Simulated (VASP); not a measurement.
SiO2, 24 atoms in the cell. The structure is orthorhombic, space group P2_12_12_1 (No. 19). Conventional cell: a = 7.160 Å, b = 7.160 Å, c = 7.375 Å, α = 90.00°, β = 90.00°, γ = 90.00°. Within 2.2 Å of Si (site symmetry 1) lie 4 O at 1.62 to 1.63 Å. Si (site symmetry 1) has 4 O at 1.62 to 1.63 Å within 2.2 Å. Within 2.2 Å of O (site symmetry 1) lie 2 Si at 1.62 Å. O (site symmetry 1) has 2 Si at 1.62 Å within 2.2 Å. Within 2.2 Å of O (site symmetry 1) lie 2 Si at 1.63 Å. Within 2.2 Å of O (site symmetry 1) lie 2 Si at 1.63 Å.  This cell differs from its parent crystal: z stretched by +3 %, then relaxed in part.

```yaml
Program: VASP 6.6.1
Task: single point
Functional: PBE
Potentials_or_basis: VASP PAW PBE potentials, release 64 (Si, O)
Cutoff: 520 eV
k_mesh: 4 × 4 × 4
Occupations: fermi-dirac, width 0.02 eV
Spin: no spin polarisation
Dipole_correction: no
Further_INCAR_settings: LREAL = Auto; ALGO = Normal; EDIFF = 1e-06; NBANDS = 82
```

Potentials or basis: VASP PAW PBE potentials, release 64 (Si, O).

Run with:

```bash
$ cat potpaw_PBE.64/Si/POTCAR potpaw_PBE.64/O/POTCAR > POTCAR
$ mpirun -np 1 vasp_std > vasp.out
```

Hardware: 1 thread of Intel(R) Xeon(R) Platinum 8559C (Emerald Rapids), on a shared host.

Task: How long does it take, and how much memory?

Result: Wall time 11 min on 1 thread of Intel(R) Xeon(R) Platinum 8559C (Emerald Rapids) (shared host), peak memory 0.71 GiB. Counts: scf iterations 15, k points 27.
